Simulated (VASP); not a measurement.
Set up this calculation in VASP 6.6.1, as the native input.

| Quantity | Value |
| --- | --- |
| Task | single point |
| Functional | PBEsol |
| Potentials or basis | VASP PAW PBE potentials, release 64 (Be, Te) |
| Cutoff | 600 eV |
| k mesh | 6 × 6 × 6 |
| Occupations | gaussian, width 0.01 eV |
| Spin | no spin polarisation |
| Dipole correction | no |
| Further INCAR settings | ALGO = Normal; EDIFF = 1e-06; NBANDS = 11 |

The structure of BeTe lies in POSCAR:

```
BeTe
1.0
    0.0397872824      2.8002964976      2.8002964976
    2.8002964976      0.0397872824      2.8002964976
    2.8002964976      2.8002964976      0.0397872824
Be Te
1 1
Direct
    0.0009587018      0.0009587018      0.0009587018
    0.2490412982      0.2490412982      0.2490412982
```

One way to write it, as run:

INCAR

```
SYSTEM = BeTe
PREC = Accurate
ENCUT = 600
EDIFF = 1E-6
ISMEAR = 0
SIGMA = 0.01
LREAL = .FALSE.
LASPH = .TRUE.
NELM = 120
ALGO = Normal
ISIF = 2
LWAVE = .FALSE.
LCHARG = .FALSE.
GGA = PS
NBANDS = 11
GGA_COMPAT = .FALSE.
```

KPOINTS

```
Automatic mesh
0
G
  6 6 6
  0 0 0
```

Potentials or basis: VASP PAW PBE potentials, release 64 (Be, Te).

Launch:

```console
$ cat potpaw_PBE.64/Be/POTCAR potpaw_PBE.64/Te/POTCAR > POTCAR
$ mpirun -np 1 vasp_std > vasp.out
```

Results of the run:

| Item | Value |
| --- | --- |
| Pressure | 1.8 GPa |
| Band gap on the k mesh | 1.68 eV (least direct gap 3.30 eV) |

Caveat: the PAW data sets were made with another functional, which shifts forces and pressure a little; spin-orbit coupling is left out, which moves the levels of the heavy elements.

It took 5.4 s on 1 thread of Intel(R) Xeon(R) 6975P-C (Granite Rapids), on a shared host, peak memory 0.18 GiB.
